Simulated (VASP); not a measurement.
The system is WS2.

```xyz
6
Lattice="3.1800 0.0000 0.0000 -1.5900 2.7540 0.0000 0.0000 0.0000 12.5000" Properties=species:S:1:pos:R:3 pbc="T T T"
W     1.5900    0.9180    9.3750
W     0.0000    1.8360    3.1250
S     1.5900    0.9180    4.6875
S     0.0000    1.8360   10.9375
S     1.5900    0.9180    1.5625
S     0.0000    1.8360    7.8125
```

Base run:

```yaml
Program: VASP 6.6.1
Functional: PBE
Potentials_or_basis: VASP PAW PBE potentials, release 64 (W_sv, S)
Cutoff: 520 eV
k_mesh: 10 × 10 × 3
Occupations: fermi-dirac, width 0.05 eV
Spin: no spin polarisation
Hubbard_terms: W d U = 4.0 eV
```

Its results: band gap on the k mesh 1.15 eV (least direct gap 2.03 eV); pressure 5.5 GPa; largest force 0.508 eV/Å.

Question: The run is repeated on the same cell with these changes: hubbard terms from W d U = 4.0 eV to W d U = 3.0 eV. What comes out?

Answer: Band gap on the k mesh 1.15 eV (least direct gap 2.05 eV); pressure 4.7 GPa; largest force 0.409 eV/Å.

Caveats: the cell stands under pressure; spin-orbit coupling is left out, which moves the levels of the heavy elements; this functional lacks dispersion, which binds layers or chains, so the pressure and a relaxed spacing across them are unreliable.

A k mesh can miss the band edges.

Cost: of two timed runs behind this (PBE+U single point; inputs of 6 atoms), the shorter took 87 s of wall time and the longer 1.8 min, on one MPI rank of virtual AMD Turin. Launch command: `mpirun -np 1 vasp_std > vasp.out`. The hosts were shared with other jobs, which can slow a run.
